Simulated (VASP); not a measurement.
## Fe2Pt: single point with PBEsol+D4

Crystal: Fe2Pt.

```
Fe Pt
1.0
     2.61760    0.00000    0.00000
    -1.30880    2.26691    0.00000
     0.00000    0.00000    6.27685
Fe Pt
2 1
Cartesian
  0.0000 1.5113 4.0457
  1.3088 0.7556 2.2312
  0.0000 0.0000 0.0000
```

* Program: VASP 6.6.1
* Task: single point
* Functional: PBEsol
* Dispersion: D4
* Potentials or basis: VASP PAW PBE potentials, release 64 (Fe, Pt)
* Cutoff: 520 eV
* k mesh: 14 × 14 × 6
* Occupations: fermi-dirac, width 0.1 eV
* Spin: no spin polarisation
* Dipole correction: no
* Further INCAR settings: ALGO = Normal; EDIFF = 1e-06; NBANDS = 20

```
Pressure                   : -14.8 GPa
Largest force              : 0.097 eV/Å
Band gap on the k mesh     : zero (bands 13 and 14 overlap by 1.41 eV)
Dispersion energy per atom : -0.284 eV
```

Forces in eV/Å, atoms in the order of the input:
```
Fe   0.000  0.000 -0.097
Fe   0.000  0.000  0.097
Pt   0.000  0.000  0.000
```

Stress tensor (GPa, compression positive):
```
-15.11   0.00   0.00
  0.00 -15.11   0.00
  0.00   0.00 -14.11
```

Levels at points of the mesh, in eV from the Fermi level:
```csv
k point,band 10,band 11,band 12,band 13,band 14,band 15,band 16,band 17
"(0.00, 0.00, 0.00)",-1.53,-1.53,-0.79,-0.72,-0.72,-0.19,-0.19,0.42
"(0.50, 0.00, 0.00)",-1.28,0.49,0.52,0.57,0.79,0.93,2.02,2.72
"(0.00, 0.00, 0.50)",-1.54,-1.53,-1.14,-1.14,-0.27,-0.27,0.30,0.71
"(0.50, 0.00, 0.50)",-0.88,-0.35,0.22,0.48,0.53,0.58,0.74,2.81
```

Wall time 42 s on 1 thread of Intel(R) Xeon(R) 6975P-C (Granite Rapids) (shared host), peak memory 0.22 GiB.

Caveat: the cell stands under tension; the PAW data sets were made with another functional, which shifts forces and pressure a little; spin-orbit coupling is left out, which moves the levels of the heavy elements; the run has no spin polarisation. Spin polarisation is off, so any magnetic state and its effect on volume and gap are missing.
